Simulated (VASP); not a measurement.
# Ga2O3 (R-3c) in VASP: notebook, part 2 of 2

VASP 6.6.1. The steps go on from the part before.

## 3. Single point, PBE (uniaxial z strain +2.0%)

File INCAR:

```
  ALGO = Normal
  EDIFF = 1E-6
  ENCUT = 1340
  GGA = PE
  GGA_COMPAT = False
  ISIF = 2
  ISMEAR = -1
  LASPH = True
  LCHARG = False
  LREAL = False
  LWAVE = False
  NBANDS = 55
  NELM = 120
  PREC = Accurate
  SIGMA = 0.02
```

File KPOINTS:

```
k-points
0
Gamma
  6 6 6
```

File POSCAR:

```
Ga2O3
1.0
    2.4922597440      1.4389068341      4.5702569001
   -2.4922597440      1.4389068341      4.5702569001
    0.0000000000     -2.8778136682      4.5702569001
Ga O
4 6
Direct
    0.8547071175      0.8547071175      0.8547071175
    0.3547071175      0.3547071175      0.3547071175
    0.1452928825      0.1452928825      0.1452928825
    0.6452928825      0.6452928825      0.6452928825
    0.4460658864      0.0539341136      0.7500000000
    0.0539341136      0.7500000000      0.4460658864
    0.5539341136      0.9460658864      0.2500000000
    0.2500000000      0.5539341136      0.9460658864
    0.9460658864      0.2500000000      0.5539341136
    0.7500000000      0.4460658864      0.0539341136
```

Potentials or basis: VASP PAW PBE potentials, release 64 (Ga_d, O_h).

Command:

```console
$ cat potpaw_PBE.64/Ga_d/POTCAR potpaw_PBE.64/O_h/POTCAR > POTCAR
$ mpirun -np 1 vasp_std > vasp.out
```

OUTCAR:

```text
EDIFF = 1E-6
   ENCUT = 1340
   GGA = PE
   ISIF = 2
   ISMEAR = -1
   LASPH = True
   LREAL = False
   NELM = 120
   PREC = Accurate

 ion  position               nearest neighbor table
   1  0.855  0.855  0.855-   8 1.94   7 1.94   9 1.94   5 2.09   6 2.09  10 2.09   4 2.87
   2  0.355  0.355  0.355-   6 1.94   5 1.94  10 1.94   7 2.09   9 2.09   8 2.09   3 2.87
   3  0.145  0.145  0.145-  10 1.94   5 1.94   6 1.94   7 2.09   9 2.09   8 2.09   2 2.87
   4  0.645  0.645  0.645-   9 1.94   7 1.94   8 1.94   5 2.09   6 2.09  10 2.09   1 2.87
   5  0.446  0.054  0.750-   2 1.94   3 1.94   1 2.09   4 2.09
[... 1616 lines left out ...]
  external PRESSURE =      59.1561441 kB  Pullay stress =       0.0000000 kB

 VOLUME and BASIS-vectors are now :
 -----------------------------------------------------------------------------
  energy-cutoff  :     1340.00
  volume of cell :       98.34
      direct lattice vectors                 reciprocal lattice vectors
     2.492259744  1.438906834  4.570256900     0.200621144  0.115828671  0.072935360
    -2.492259744  1.438906834  4.570256900    -0.200621144  0.115828671  0.072935360
     0.000000000 -2.877813668  4.570256900     0.000000000 -0.231657343  0.072935360

 POSITION                                       TOTAL-FORCE (eV/Angst)
 -----------------------------------------------------------------------------------
      0.00000      0.00000     11.71869         0.000000     -0.000000      0.060329
      0.00000      0.00000      4.86331         0.000000     -0.000000      0.060329
      0.00000      0.00000      1.99208         0.000000     -0.000000     -0.060329
      0.00000      0.00000      8.84746         0.000000     -0.000000     -0.060329
      0.97729     -1.43891      5.71282         0.020491     -0.000000      0.000000
     -1.73478     -0.12691      5.71282        -0.010245     -0.017746      0.000000
     -0.97729      1.43891      7.99795        -0.020491     -0.000000      0.000000
     -0.75748     -1.56582      7.99795         0.010245     -0.017746      0.000000
      1.73478      0.12691      7.99795         0.010245      0.017746      0.000000
      0.75748      1.56582      5.71282        -0.010245      0.017746      0.000000
 -----------------------------------------------------------------------------------
    total drift:                               -0.000000     -0.000000      0.000000

  FREE ENERGIE OF THE ION-ELECTRON SYSTEM (eV)
  ---------------------------------------------------
  free  energy   TOTEN  =       -59.3729995710 eV

  energy  without entropy=      -59.3729995710  energy(sigma->0) =      -59.37299957
```

OSZICAR:

```text
N       E                     dE             d eps       ncg     rms          rms(c)
DAV:   1     0.187199635095E+04    0.18720E+04   -0.69263E+04  4320   0.533E+03
DAV:   2     0.466446152620E+03   -0.14056E+04   -0.13198E+04  3552   0.138E+03
DAV:   3     0.917257553702E+01   -0.45727E+03   -0.43818E+03  4370   0.423E+02
DAV:   4    -0.617920350472E+02   -0.70965E+02   -0.69362E+02  4078   0.146E+02
DAV:   5    -0.677365213875E+02   -0.59445E+01   -0.58946E+01  5193   0.402E+01    0.173E+01
DAV:   6    -0.592141164765E+02    0.85224E+01   -0.26131E+01  6322   0.578E+01    0.463E+00
DAV:   7    -0.594156593851E+02   -0.20154E+00   -0.35358E+00  4111   0.102E+01    0.331E+00
DAV:   8    -0.593998143743E+02    0.15845E-01   -0.48860E-01  5353   0.598E+00    0.131E+00
DAV:   9    -0.593716496720E+02    0.28165E-01   -0.15982E-01  5616   0.439E+00    0.203E-01
DAV:  10    -0.593728152932E+02   -0.11656E-02   -0.12102E-02  5012   0.101E+00    0.585E-02
DAV:  11    -0.593729714325E+02   -0.15614E-03   -0.16028E-03  4448   0.424E-01    0.150E-02
DAV:  12    -0.593729976450E+02   -0.26213E-04   -0.26271E-04  4797   0.120E-01    0.105E-02
DAV:  13    -0.593730000811E+02   -0.24361E-05   -0.17577E-05  4952   0.252E-02    0.382E-03
DAV:  14    -0.593729995710E+02    0.51006E-06   -0.23091E-06  3332   0.976E-03
   1 F= -.59373000E+02 E0= -.59373000E+02  d E =-.278992E-11
```

Run time: 16 min. Hardware: 1 thread of Intel Xeon Platinum 8488C (Sapphire Rapids), shared host; peak memory 0.87 GiB.

Results:

* Free energy: -59.3730 eV
* Pressure: 5.9 GPa
* Largest force: 0.060 eV/Å
* Band gap on the k mesh: 2.65 eV (least direct gap 2.86 eV)

Forces in eV/Å, atoms in the order of the input:
```
Ga   0.000  0.000  0.060
Ga   0.000  0.000  0.060
Ga   0.000  0.000 -0.060
Ga   0.000  0.000 -0.060
O    0.020  0.000  0.000
O   -0.010 -0.018  0.000
O   -0.020  0.000  0.000
O    0.010 -0.018  0.000
O    0.010  0.018  0.000
O   -0.010  0.018  0.000
```

Levels at points of the mesh, in eV from the valence-band top:
| k point | band 41 | band 42 | band 43 | band 44 | band 45 | band 46 | band 47 | band 48 |
| --- | --- | --- | --- | --- | --- | --- | --- | --- |
| (0.00, 0.00, 0.00) | -0.25 | -0.25 | -0.22 | -0.22 | 2.65 | 6.48 | 6.85 | 8.92 |
| (0.50, 0.00, 0.00) | -0.98 | -0.98 | -0.18 | -0.18 | 6.19 | 6.19 | 6.63 | 6.63 |
| (0.50, 0.50, 0.00) | -0.81 | -0.74 | -0.29 | -0.16 | 6.35 | 6.57 | 7.54 | 7.55 |
| (0.50, 0.50, 0.50) | -0.25 | -0.25 | -0.25 | -0.25 | 5.72 | 5.72 | 7.66 | 7.66 |

Caveat: the cell differs from its parent crystal (uniaxial z strain +2.0%); the stress differs along the axes, from 2 to 8 GPa.
